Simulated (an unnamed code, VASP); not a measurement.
## One calculation of Si3N4, two programs

Contents of INCAR:

```
PREC = Accurate ; ENCUT = 520
EDIFF = 1E-7 ; ISMEAR = -1
SIGMA = 0.02 ; LREAL = False
LASPH = True ; NELM = 120
ALGO = Normal ; ISIF = 2
LWAVE = False ; LCHARG = False
GGA = PE ; IBRION = 2
NSW = 80 ; EDIFFG = -0.02
GGA_COMPAT = False ; NELMIN = 4
KPAR = 4
```

The input KPOINTS:

```
Automatic mesh
0
Gamma
  4 4 10
```

The input POSCAR:

```
Si3N4
1.0
    7.5950000000      0.0000000000      0.0000000000
   -3.7975000000      6.5774629417      0.0000000000
    0.0000000000      0.0000000000      2.9603460000
Si N
6 8
Direct
    0.7673199110      0.1735618874      0.3256358182
    0.5937580236      0.7673199110      0.8256358182
    0.8264381126      0.5937580236      0.3256358182
    0.2326800890      0.8264381126      0.8256358182
    0.4062419764      0.2326800890      0.3256358182
    0.1735618874      0.4062419764      0.8256358182
    0.0293608826      0.3297475823      0.3256531520
    0.6996133003      0.0293608826      0.8256531520
    0.6702524177      0.6996133003      0.3256531520
    0.9706391174      0.6702524177      0.8256531520
    0.3003866997      0.9706391174      0.3256531520
    0.3297475823      0.3003866997      0.8256531520
    0.3333333333      0.6666666667     -0.1744669106
    0.6666666667      0.3333333333      0.3255330894
```

Input for the unnamed code:

```yaml
crystal:
  lattice:
    - [7.595, 0.0, 0.0]
    - [-3.7975, 6.5774629417, 0.0]
    - [0.0, 0.0, 2.960346]
  atoms:
    - { symbol: Si, position: [0.767319911, 0.1735618874, 0.3256358182] }
    - { symbol: Si, position: [0.5937580236, 0.767319911, 0.8256358182] }
    - { symbol: Si, position: [0.8264381126, 0.5937580236, 0.3256358182] }
    - { symbol: Si, position: [0.232680089, 0.8264381126, 0.8256358182] }
    - { symbol: Si, position: [0.4062419764, 0.232680089, 0.3256358182] }
    - { symbol: Si, position: [0.1735618874, 0.4062419764, 0.8256358182] }
    - { symbol: "N", position: [0.0293608826, 0.3297475823, 0.325653152] }
    - { symbol: "N", position: [0.6996133003, 0.0293608826, 0.825653152] }
    - { symbol: "N", position: [0.6702524177, 0.6996133003, 0.325653152] }
    - { symbol: "N", position: [0.9706391174, 0.6702524177, 0.825653152] }
    - { symbol: "N", position: [0.3003866997, 0.9706391174, 0.325653152] }
    - { symbol: "N", position: [0.3297475823, 0.3003866997, 0.825653152] }
    - { symbol: "N", position: [0.3333333333, 0.6666666667, -0.1744669106] }
    - { symbol: "N", position: [0.6666666667, 0.3333333333, 0.3255330894] }
kpoints:
  mp_grid: { grid: [4, 4, 10] }
scf:
  occupations: { method: fermi_dirac, width: 0.02 }
hamiltonian:
  xc: pbe
  pseudopotentials: { kind: paw, frozen_core: stored }
output:
  forces: true
  stress: true
  populations: true
  efg: { quadrupole_moments_barn: { "N": 0.02044 } }
relax:
  f_tol: 0.02
  max_steps: 60
```

Change from the starting cell: z stretched by +2 %, ions relaxed.

Alike in both runs: task relaxation of the atoms; functional PBE; k mesh 4 × 4 × 10; occupations fermi-dirac, width 0.02 eV; no spin polarisation.

```csv
,VASP,unnamed code
version,VASP 6.6.1,unnamed code
potentials or method,"VASP PAW PBE potentials, release 64 (Si, N)","plane-wave PAW, scalar-relativistic"
plane-wave cutoff (eV),520,420
valence electrons in the cell,64,64
```

```tsv
	VASP	unnamed code	unnamed code less VASP
gap on the k mesh at the Fermi level, each at its own relaxed structure (eV)	3.94	3.95	+0.013
```

The unnamed code's warnings: stress scf threshold loose.

How long it took:

- unnamed code: 7.4 s of wall time on 4 threads of an Intel Xeon 6975P-C (Granite Rapids), started by `dft run input.yaml --threads 4 --pin off --max-ram 8192MiB --backend cpu --events-out ev --progress --plain --runs-dir out`.

Each run was timed once on a host shared with other jobs, which can slow it. The unnamed code's time covers its whole relaxation, of 4 steps. The unnamed code was a development build.
